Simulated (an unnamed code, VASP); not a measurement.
Two plane-wave programs on GdNi2

The input POSCAR:

```
GdNi2
1.0
    0.0000000000      3.5730750000      3.5730750000
    3.5730750000      0.0000000000      3.5730750000
    3.5730750000      3.5730750000      0.0000000000
Gd Ni
2 4
Direct
    0.0000000000      0.0000000000      0.0000000000
    0.2500000000      0.2500000000      0.2500000000
    0.6250000000      0.6250000000      0.6250000000
    0.1250000000      0.6250000000      0.6250000000
    0.6250000000      0.1250000000      0.6250000000
    0.6250000000      0.6250000000      0.1250000000
```

Contents of INCAR.step1:

```
ALGO = Normal
EDIFF = 1E-4
ENCUT = 520
GGA = PE
ISMEAR = 1
ISPIN = 2
LASPH = T
LCHARG = F
LMAXMIX = 6
LREAL = F
LWAVE = T
MAGMOM = 7 7 1.5 1.5 1.5 1.5
NBANDS = 51
NELM = 150
PREC = Accurate
SIGMA = 0.1
```

The input INCAR.step2:

```
ALGO = Normal
EDIFF = 1E-6
ENCUT = 520
ISIF = 2
ISMEAR = 1
ISPIN = 2
ISTART = 1
LASPH = T
LCHARG = F
LMAXMIX = 6
LMIXTAU = T
LORBIT = 11
LREAL = F
LWAVE = F
MAGMOM = 7 7 1.5 1.5 1.5 1.5
METAGGA = R2SCAN
NBANDS = 51
NELM = 150
PREC = Accurate
SIGMA = 0.1
```

KPOINTS

```
k-points
0
Gamma
  6 6 6
```

Input for the unnamed code:

```yaml
crystal:
  lattice:
    - [0.0, 3.573075, 3.573075]
    - [3.573075, 0.0, 3.573075]
    - [3.573075, 3.573075, 0.0]
  atoms:
    - { symbol: Gd, position: [0.0, 0.0, 0.0] }
    - { symbol: Gd, position: [0.25, 0.25, 0.25] }
    - { symbol: Ni, position: [0.625, 0.625, 0.625] }
    - { symbol: Ni, position: [0.125, 0.625, 0.625] }
    - { symbol: Ni, position: [0.625, 0.125, 0.625] }
    - { symbol: Ni, position: [0.625, 0.625, 0.125] }
kpoints:
  mp_grid:
    grid: [6, 6, 6]
hamiltonian:
  xc: r2scan
  pseudopotentials:
    kind: paw
magnetization:
  spin_polarized: true
  per_species:
    Gd: 7.0
    Ni: 1.5
scf:
  occupations:
    method: cold
    width: 0.1
```

Alike in both runs: task single point; functional r2SCAN; k mesh 6 × 6 × 6; collinear spin.

|  | VASP | unnamed code |
| --- | --- | --- |
| version | VASP 6.6.1 | unnamed code |
| potentials or method | VASP PAW PBE potentials, release 64 (Gd, Ni), cutoff 520 eV | plane waves, PAW |
| occupations | methfessel-paxton of order 1, width 0.1 eV | cold, width 0.1 eV |
| valence electrons in the cell | 76 | 108 |

The unnamed code gave:

* net moment per atom (μB): 2.36
* size of the moment on the site where the two differ most (μB): 7.13

What did VASP give for the same quantities?

net moment per atom (μB): 2.36; size of the moment on the site where the two differ most (μB): 6.89.

VASP's potentials were made for PBE, not for r2SCAN. Site moments also hang on the region over which each program counts them. VASP's potentials hold 76 valence electrons a cell and the unnamed code's 108, so a difference there can come from the potentials and not from the codes. The unnamed code's warnings: seeded moment not kept, stability check not made.

Neither program's run includes spin-orbit coupling.
